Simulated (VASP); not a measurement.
Here is a VASP 6.6.1 calculation.

INCAR

```
ALGO = Normal
DIPOL = 0.5 0.5 0.652
EDIFF = 1E-6
ENCUT = 520
GGA = PE
IDIPOL = 3
ISIF = 2
ISMEAR = 0
IVDW = 12
LASPH = True
LCHARG = False
LDIPOL = True
LREAL = False
LWAVE = False
NBANDS = 12
NELM = 60
PREC = Accurate
SIGMA = 0.1
```

KPOINTS

```
k-points
0
Gamma
  4 4 1
```

Contents of POSCAR:

```
CO
1.0
    5.3647950069      0.0000000000      0.0000000000
    0.0000000000      5.3647950069      0.0000000000
    0.0000000000      0.0000000000     24.2820243936
C O
1 1
Direct
    0.0066309212      0.2499814832      0.6275975161
    0.0108952257      0.2498903329      0.6758738311
```

Potentials or basis: VASP PAW PBE potentials, release 64 (C, O).

Command:

```console
$ cat potpaw_PBE.64/C/POTCAR potpaw_PBE.64/O/POTCAR > POTCAR
$ mpirun -np 1 vasp_std > vasp.out
```

(1) Estimate the largest force.

(2) Estimate the gap between the frontier levels.

(3) Predict the dispersion energy per atom.

Results:

(1) 2.992 eV/Å.

(2) 6.55 eV (least direct gap 6.57 eV).

(3) -0.009 eV.

Run time: the PBE+D3(BJ) single point behind this (2 atoms in its input) needed 3.3 min of wall time on one MPI rank of Intel Xeon 8259CL. The host was shared, so the time is rough.
